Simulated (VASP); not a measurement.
H4CO: single point with PBE+D3(BJ)

The system is H4CO.

```
H C O
1.0
     4.53824    0.00000    0.00000
     0.00000    4.96729    0.00000
     0.00000    0.00000    8.91323
H C O
16 4 4
Direct
  0.57995 0.23844 0.48079
  0.92005 0.76156 0.98079
  0.42005 0.73844 0.01921
  0.07995 0.26156 0.51921
  0.94551 0.91471 0.28750
  0.55449 0.08529 0.78750
  0.05449 0.41471 0.21250
  0.44551 0.58529 0.71250
  0.74084 0.78311 0.44220
  0.75916 0.21689 0.94220
  0.25916 0.28311 0.05780
  0.24084 0.71689 0.55780
  0.55347 0.92673 0.28452
  0.94653 0.07327 0.78452
  0.44653 0.42673 0.21548
  0.05347 0.57327 0.71548
  0.74885 0.94370 0.35721
  0.75115 0.05630 0.85721
  0.25115 0.44370 0.14279
  0.24885 0.55630 0.64279
  0.76690 0.20516 0.42424
  0.73310 0.79484 0.92424
  0.23310 0.70516 0.07576
  0.26690 0.29484 0.57576
```

```yaml
Program: VASP 6.6.1
Task: single point
Functional: PBE
Dispersion: D3(BJ)
Potentials_or_basis: VASP PAW PBE potentials, release 64 (H_h, C_h, O_h)
Cutoff: 1340 eV
k_mesh: 4 × 4 × 2
Occupations: gaussian, width 0.1 eV
Spin: no spin polarisation
```

* Pressure: -0.1 GPa
* Largest force: 0.071 eV/Å
* Band gap on the k mesh: 5.62 eV (least direct gap 5.67 eV)
* Dispersion energy per atom: -0.045 eV

Forces on the atoms (eV/Å):
```
H   -0.052  0.012  0.028
H    0.052 -0.012  0.028
H    0.052  0.012 -0.028
H   -0.052 -0.012 -0.028
H   -0.008  0.001  0.003
H    0.008 -0.001  0.003
H    0.008  0.001 -0.003
H   -0.008 -0.001 -0.003
H    0.003  0.009 -0.005
H   -0.003 -0.009 -0.005
H   -0.003  0.009  0.005
H    0.003 -0.009  0.005
H    0.017  0.006  0.016
H   -0.017 -0.006  0.016
H   -0.017  0.006 -0.016
H    0.017 -0.006 -0.016
C   -0.004 -0.035 -0.030
C    0.004  0.035 -0.030
C    0.004 -0.035  0.030
C   -0.004  0.035  0.030
O    0.063  0.031 -0.008
O   -0.063 -0.031 -0.008
O   -0.063  0.031  0.008
O    0.063 -0.031  0.008
```

Stress tensor (GPa, compression positive):
```
-0.35  0.00  0.00
 0.00  0.02  0.00
 0.00  0.00 -0.09
```

Levels at points of the mesh, in eV from the valence-band top:
```csv
k point,band 26,band 27,band 28,band 29,band 30,band 31
"(0.00, 0.00, 0.00)",-0.41,-0.13,-0.10,5.86,6.11,7.09
"(0.50, 0.00, 0.00)",-0.52,-0.10,-0.10,7.26,7.26,8.12
"(0.00, 0.50, 0.00)",-0.45,-0.10,-0.10,5.62,5.62,7.13
"(0.50, 0.50, 0.00)",-0.27,-0.07,-0.07,7.19,7.19,7.20
"(0.00, 0.00, 0.50)",-0.61,-0.13,-0.13,6.02,6.02,7.18
"(0.50, 0.00, 0.50)",-0.46,-0.13,-0.13,7.66,7.66,7.67
"(0.00, 0.50, 0.50)",-0.42,-0.13,-0.13,6.01,6.01,6.41
"(0.50, 0.50, 0.50)",-0.17,-0.17,-0.17,7.23,7.23,7.23
```

Wall time 9 min on 1 thread of Intel(R) Xeon(R) 6975P-C (Granite Rapids) (shared host), peak memory 0.93 GiB.

A k mesh can miss the band edges. PBE gaps usually lie below the measured ones, often by a third to a half.
